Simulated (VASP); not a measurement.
A run of VASP 6.6.1:

File INCAR:

```
ALGO     = Normal         # electronic algorithm
EDIFF    = 1E-6           # SCF threshold, eV
ENCUT    = 520            # plane-wave cutoff, eV
GGA      = PE             # functional
ISIF     = 2              # what is computed and relaxed
ISMEAR   = -1             # smearing method
LASPH    = T              # aspherical terms in the spheres
LCHARG   = F              # write CHGCAR
LREAL    = Auto         
LWAVE    = F              # write WAVECAR
NBANDS   = 102            # bands
NELECT   = 156.0        
NELM     = 60             # most SCF steps
PREC     = Accurate       # precision mode
SIGMA    = 0.01           # smearing width, eV
```

KPOINTS

```
Automatic mesh
0
Gamma
  2 2 2
  0.5 0.5 0.5
```

The input POSCAR:

```
SnB17N18
1.0
    7.4650312844      0.0000000000      0.0000000000
   -3.7325156422      6.4649067324      0.0000000000
    0.0000000000      0.0000000000      6.4954828762
B N Sn
17 18 1
Direct
    0.0843235803      0.2075206176      0.2340242641
    0.2443837061      0.1217048415      0.7520021576
    0.0839256028      0.5402147730      0.2408795156
    0.2444466579      0.4614054519      0.7502746141
    0.0839716421      0.8744719328      0.2412181046
    0.2451831787      0.7917173447      0.8009064444
    0.4158753330      0.2072096929      0.2117263600
    0.5757440765      0.1201085175      0.7735198510
    0.4158901036      0.5390981942      0.2116466136
    0.4184994167      0.8745127791      0.2465778260
    0.5753615994      0.7938458044      0.7675400968
    0.7526165242      0.2086573829      0.2367273608
    0.9124114969      0.1253367064      0.7641242583
    0.7458833334      0.5382641069      0.2562296023
    0.9167578289      0.4613261964      0.8183547849
    0.7525396161      0.8746763896      0.2347775189
    0.9164697693      0.7937106529      0.8137456419
    0.1342637838      0.2360926800      0.7437837165
    0.1947301803      0.0968558420      0.2314046160
    0.1371344145      0.5688715418      0.8006306934
    0.1945440411      0.4296801373      0.2318264766
    0.1363084799      0.9049582898      0.7984999056
    0.1960999601      0.7639422843      0.2539933165
    0.4570714422      0.2104125183      0.7212478763
    0.5288169216      0.0981279617      0.2398778542
    0.4563915027      0.5854038095      0.7105300991
    0.5222724182      0.4266610191      0.1860670188
    0.4674351610      0.9020453001      0.8030083607
    0.5288436702      0.7623767718      0.2364687233
    0.8016016007      0.2372325527      0.7787077951
    0.8617973666      0.0969914047      0.2412196747
    0.8172363265      0.5780330206      0.8447839087
    0.8641544144      0.4288830216      0.2341912827
    0.8014368681      0.9016314138      0.7724528079
    0.8643723115      0.7670177940      0.2345608730
    0.6368119629      0.4856439589      0.5876838513
```

Potentials or basis: VASP PAW PBE potentials, release 64 (B, N, Sn_d).

Command:

```bash
$ cat potpaw_PBE.64/B/POTCAR potpaw_PBE.64/N/POTCAR potpaw_PBE.64/Sn_d/POTCAR > POTCAR
$ mpirun -np 1 vasp_std > vasp.out
```

Hardware: 1 thread of Intel(R) Xeon(R) Platinum 8488C (Sapphire Rapids), with other jobs on the host.

Problem. How long does it take, and how much memory?

Solution. It took 11 min on 1 thread of Intel(R) Xeon(R) Platinum 8488C (Sapphire Rapids), with other jobs on the host, peak memory 0.52 GiB. Counts: scf iterations 16, k points 12.
